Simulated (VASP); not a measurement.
GaIr, 2 atoms in the cell. It takes space group Pm-3m (No. 221, cubic). The conventional cell has a = 3.004 Å, b = 3.004 Å, c = 3.004 Å, α = 90.00°, β = 90.00°, γ = 90.00°. Ga (site symmetry m-3m) has 8 Ir at 2.60 Å and 6 Ga at 3.00 Å within 3.4 Å. Ir (site symmetry m-3m) has 8 Ga at 2.60 Å and 6 Ir at 3.00 Å within 3.4 Å. 

| Property | Result |
| --- | --- |
| Program | VASP 6.6.1 |
| Task | single point |
| Functional | PBEsol |
| Potentials or basis | VASP PAW PBE potentials, release 64 (Ga_d, Ir) |
| Cutoff | 520 eV |
| k mesh | 10 × 10 × 10 |
| Occupations | fermi-dirac, width 0.05 eV |
| Spin | no spin polarisation |
| Dipole correction | no |
| Further INCAR settings | ALGO = Normal; EDIFF = 1e-07; NBANDS = 18 |

Potentials or basis: VASP PAW PBE potentials, release 64 (Ga_d, Ir).

Launch:

```sh
$ cat potpaw_PBE.64/Ga_d/POTCAR potpaw_PBE.64/Ir/POTCAR > POTCAR
$ mpirun -np 1 vasp_std > vasp.out
```

Hardware: 1 thread of Intel Xeon 8481C (shared host).

Estimate the wall time of this run.

Run time: 15 s on 1 thread of Intel Xeon 8481C (shared host), peak memory 0.16 GiB. Counts: scf iterations 13, k points 56.
